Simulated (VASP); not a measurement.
# HfH (C2/m) in VASP: single point with r2SCAN

Aim: the single point of HfH with r2SCAN.

Program: VASP 6.6.1. These are calculated values, not measurements. Logs are shortened: lines on timing, memory, paths and dates and some standing lists are left out, and cuts for length are marked.

### Step 1. The cell of the first run

It takes space group C2/m (No. 12, monoclinic). The conventional cell has a = 5.538 Å, b = 3.191 Å, c = 5.560 Å, α = 90.00°, β = 90.21°, γ = 90.00°. Within 2.7 Å of Hf (site symmetry m) lie 4 H at 2.06 to 2.07 Å. H (site symmetry m) has 4 Hf at 2.06 to 2.07 Å and 3 H at 2.18 Å within 2.7 Å.

### Step 2. Single point, r2SCAN

Input file POSCAR:

```
HfH
1.0
    3.1956647263     -0.0026873307     -0.0223624896
   -1.6001596597      2.7661831696      0.0223624896
    0.0216312880     -0.0124888299      5.5602323264
Hf H
2 2
Direct
    0.2872329367      0.7127670633      0.2968863491
    0.6186399426      0.3813600574      0.7597492642
    0.2854929373      0.7145070627      0.9239809251
    0.6203799420      0.3796200580      0.1326546882
```

Input file INCAR.step1:

```
SYSTEM = HfH
PREC     = Accurate       ! precision mode
ENCUT    = 520            ! plane-wave cutoff, eV
ISMEAR   = 0              ! smearing method
SIGMA    = 0.1            ! smearing width, eV
LREAL    = .FALSE.        ! projectors in reciprocal space
LASPH    = .TRUE.         ! aspherical terms in the spheres
NELM     = 100            ! most SCF steps
NBANDS   = 19             ! bands
GGA      = PE             ! functional
ALGO     = Normal         ! electronic algorithm
EDIFF    = 1E-4           ! SCF threshold, eV
LWAVE    = .TRUE.         ! write WAVECAR
LCHARG   = .FALSE.        ! write CHGCAR
```

Input file INCAR.step2:

```
SYSTEM = HfH
PREC     = Accurate       ! precision mode
ENCUT    = 520            ! plane-wave cutoff, eV
EDIFF    = 1E-7           ! SCF threshold, eV
ISMEAR   = 0              ! smearing method
SIGMA    = 0.1            ! smearing width, eV
LREAL    = .FALSE.        ! projectors in reciprocal space
LASPH    = .TRUE.         ! aspherical terms in the spheres
NELM     = 100            ! most SCF steps
ALGO     = Normal         ! electronic algorithm
ISIF     = 2              ! what is computed and relaxed
LWAVE    = .FALSE.        ! write WAVECAR
LCHARG   = .FALSE.        ! write CHGCAR
METAGGA  = R2SCAN         ! meta-GGA
LMIXTAU  = .TRUE.       
NBANDS   = 19             ! bands
ISTART   = 1
```

Input file KPOINTS:

```
Automatic mesh
0
G
  12 12 6
  0 0 0
```

Potentials or basis: VASP PAW PBE potentials, release 64 (Hf_pv, H).

Launch:

```console
$ cat potpaw_PBE.64/Hf_pv/POTCAR potpaw_PBE.64/H/POTCAR > POTCAR
$ cp INCAR.step1 INCAR
$ mpirun -np 1 vasp_std > vasp.out
$ cp INCAR.step2 INCAR
$ mpirun -np 1 vasp_std > vasp.out
```

OUTCAR:

```text
SYSTEM = HfH
   PREC = Accurate
   ENCUT = 520
   EDIFF = 1E-7
   ISMEAR = 0
   LREAL = .FALSE.
   LASPH = .TRUE.
   NELM = 100
   ISIF = 2
   METAGGA = R2SCAN
   ISTART = 1

 ion  position               nearest neighbor table
   1  0.287  0.713  0.297-   4 2.06   4 2.06   4 2.06   3 2.07   2 3.16   2 3.17   2 3.17   2 3.51
                             2 3.51   2 3.51
   2  0.619  0.381  0.760-   3 2.06   3 2.06   3 2.06   4 2.07   1 3.16   1 3.17   1 3.17   1 3.51
                             1 3.51   1 3.51
   3  0.285  0.715  0.924-   2 2.06   2 2.06   2 2.06   1 2.07
   4  0.620  0.380  0.133-   1 2.06   1 2.06   1 2.06   2 2.07

  LATTYP: Found a base centered monoclinic cell.
 ALAT       =     5.5379216059
 B/A-ratio  =     0.5762107809
 C/A-ratio  =     1.0040388478
 COS(beta)  =    -0.0035840440

  Lattice vectors:

 A1 = (   1.6001596597,  -2.7661831696,  -0.0223624896)
 A2 = (   3.1956647263,  -0.0026873307,  -0.0223624896)
 A3 = (   0.0216312880,  -0.0124888299,   5.5602323264)

Analysis of symmetry for initial positions (statically):
=====================================================================
 Subroutine PRICEL returns:
 Original cell was already a primitive cell.

 Routine SETGRP: Setting up the symmetry group for a
 base centered monoclinic supercell.

 Subroutine GETGRP returns: Found  4 space group operations
 (whereof  2 operations were pure point group operations)
 out of a pool of  4 trial point group operations.

The static configuration has the point symmetry C_1h.
 The point group associated with its full space group is C_2h.

Analysis of symmetry for dynamics (positions and initial velocities):
=====================================================================
 Subroutine PRICEL returns:
 Original cell was already a primitive cell.

 Routine SETGRP: Setting up the symmetry group for a
 base centered monoclinic supercell.

 Subroutine GETGRP returns: Found  4 space group operations
 (whereof  2 operations were pure point group operations)
 out of a pool of  4 trial point group operations.

The dynamic configuration has the point symmetry C_1h.
 The point group associated with its full space group is C_2h.

 Subroutine INISYM returns: Found  4 space group operations
 (whereof  2 operations are pure point group operations),
 and found     1 'primitive' translations

----------------------------------------------------------------------------------------

                                     Primitive cell

[... 95 lines left out ...]
   LREAL  =      F    real-space projection
   EDIFFG = 0.1E-05   stopping-criterion for IOM
   NSW    =      0    number of steps for IOM
   IBRION =     -1    ionic relax: 0-MD 1-quasi-New 2-CG
   NFREE  =      0    steps in history (QN), initial steepest desc. (CG)
   ISIF   =      2    stress and relaxation
   ISYM   =      2    0-nonsym 1-usesym 2-fastsym
   POTIM  = 0.5000    time-step for ionic-motion
   TEBEG  =    0.0;   TEEND  =   0.0 temperature during run
   PSTRESS=    0.0 pullay stress
   NELECT =      22.0000    total number of electrons
   NUPDOWN=      -1.0000    fix difference up-down
   EMIN   =  10.00;   EMAX   =-10.00  energy-range for DOS
   EFERMI =   0.00;   METHOD = LEGACY
   ISMEAR =     0;   SIGMA  =   0.10  broadening in eV -4-tet -1-fermi 0-gaus
   EFERMI_NEDOS =   21; number of points for ismear=-14 and -15
   IALGO  =     38    algorithm
   IMIX   =      4    mixing-type and parameters
     AMIX     =   0.40;   BMIX     =  1.00
     AMIX_MAG =   1.60;   BMIX_MAG =  1.00
  volume/ion in A,a.u.               =      12.28        82.89
  Fermi-wavevector in a.u.,A,eV,Ry     =   1.252475  2.366835 21.343387  1.568695
  Thomas-Fermi vector in A             =   2.386374
   LORBIT       =      0    0 simple, 1 ext, 2 COOP (PROOUT), +10 PAW based schemes
   METAGGA = R2SCAN    functional components
   LHFCALC =     F    Hartree Fock is set to
   AEXX    =    0.0000 exact exchange contribution
   IVDW    =     0    specifies the selected vdW correction
   LEPSILON=     F    determine dielectric tensor
   LRPA    =     F    only Hartree local field effects (RPA)
 non-spin polarized calculation
 Gauss-broadening in eV      SIGMA  =   0.10
  energy-cutoff  :      520.00
  volume of cell :       49.13
 maximum number of plane-waves:      1350
   NGX = 11   NGY = 11   NGZ = 21

 number of electron      21.9999998 magnetization

 Free energy of the ion-electron system (eV)
  ---------------------------------------------------
  ext. energy  EPLUGINS =         0.00000000
  ---------------------------------------------------
  free energy    TOTEN  =       -98.57882291 eV

  energy without entropy =      -98.56895367  energy(sigma->0) =      -98.57388829

 E-fermi :   4.6971     XC(G=0): -12.1438

 val. band max:        4.6967827690   @ k =   0.1667   0.0833   0.1667
 cond. band min:       4.6984807028   @ k =   0.0833  -0.2500   0.1667
 fundamental gap:      0.0016979338
 Fermi energy:         4.6971187162

 k-point     1 :       0.0000    0.0000    0.0000
  band No.  band energies     occupation
      1     -27.4470      2.00000
      2     -26.8340      2.00000
      3     -26.8210      2.00000
      4     -26.8183      2.00000
      5     -26.7487      2.00000
      6     -26.7468      2.00000
[... 505 lines left out ...]
      6     -26.8912      2.00000
[... 11 lines left out ...]
     18      11.4857      0.00000
     19      12.6800      0.00000

 [... further k-points ...]

------------------------ aborting loop because EDIFF is reached ----------------------------------------

  FORCE on cell =-STRESS in cart. coord.  units (eV):
  Direction    XX          YY          ZZ          XY          YZ          ZX
  --------------------------------------------------------------------------------------
  -------------------------------------------------------------------------------------
  Total       -0.2456218     -0.2264513     -0.2928418      0.0166021     -0.0098195      0.0170069
  in kB       -8.0101017     -7.3849226     -9.5500179      0.5414210     -0.3202279      0.5546212
  external PRESSURE =      -8.3150141 kB  Pullay stress =       0.0000000 kB

 VOLUME and BASIS-vectors are now :
 -----------------------------------------------------------------------------
  energy-cutoff  :      520.00
  volume of cell :       49.13
      direct lattice vectors                 reciprocal lattice vectors
     3.195664726 -0.002687331 -0.022362490     0.313070565  0.181109130 -0.000811167
    -1.600159660  2.766183170  0.022362490     0.000309825  0.361681627  0.000811167
     0.021631288 -0.012488830  5.560232326     0.001257881 -0.000726238  0.179842075

 POSITION                                       TOTAL-FORCE (eV/Angst)
 -----------------------------------------------------------------------------------
     -0.21622      1.96716      1.66027        -0.004699      0.002713      0.004784
      1.38316      1.04376      4.21908         0.004699     -0.002713     -0.004784
     -0.21100      1.96415      5.14714         0.010242     -0.005913      0.004947
      1.37794      1.04677      0.73221        -0.010242      0.005913     -0.004947
 -----------------------------------------------------------------------------------
    total drift:                               -0.000003      0.000002     -0.000172

  FREE ENERGIE OF THE ION-ELECTRON SYSTEM (eV)
  ---------------------------------------------------
  free  energy   TOTEN  =       -98.5788229059 eV

  energy  without entropy=      -98.5689536663  energy(sigma->0) =      -98.57388829
```

OSZICAR.step1:

```text
N       E                     dE             d eps       ncg     rms          rms(c)
DAV:   1     0.574600972091E+02    0.57460E+02   -0.12226E+04  9212   0.110E+03
DAV:   2    -0.266665226491E+02   -0.84127E+02   -0.81998E+02 11018   0.259E+02
DAV:   3    -0.294539242445E+02   -0.27874E+01   -0.27611E+01 12220   0.320E+01
DAV:   4    -0.294746470583E+02   -0.20723E-01   -0.20702E-01 11591   0.318E+00
DAV:   5    -0.294748192780E+02   -0.17222E-03   -0.17221E-03 11664   0.269E-01    0.667E+01
DAV:   6    -0.281534320501E+02    0.13214E+01   -0.14507E+00 10598   0.672E+00    0.418E+01
DAV:   7    -0.278943313526E+02    0.25910E+00   -0.23428E+00 11174   0.835E+00    0.379E+00
DAV:   8    -0.278205904134E+02    0.73741E-01   -0.27695E-01 10255   0.300E+00    0.615E-01
DAV:   9    -0.278216149910E+02   -0.10246E-02   -0.17439E-02 11268   0.766E-01    0.526E-01
DAV:  10    -0.278214799908E+02    0.13500E-03   -0.44596E-04 10566   0.132E-01    0.187E-01
DAV:  11    -0.278214948917E+02   -0.14901E-04   -0.36584E-05  6018   0.405E-02
   1 F= -.27821495E+02 E0= -.27816202E+02  d E =-.105853E-01
```

It took 11 min on 1 thread of Intel Xeon Platinum 8375C at 2.90GHz (Ice Lake), shared host; peak memory 0.32 GiB.

What came out:

| Quantity | Value |
| --- | --- |
| Free energy | -98.5788 eV |
| Pressure | -0.8 GPa |
| Largest force | 0.013 eV/Å |
| Band gap on the k mesh | zero (bands 11 and 12 overlap by 2.47 eV) |

Forces in eV/Å, atoms in the order of the input:
```
Hf  -0.005  0.003  0.005
Hf   0.005 -0.003 -0.005
H    0.010 -0.006  0.005
H   -0.010  0.006 -0.005
```

Caveat: the PAW data sets were made with another functional, which shifts forces and pressure a little; spin-orbit coupling is left out, which moves the levels of the heavy elements.
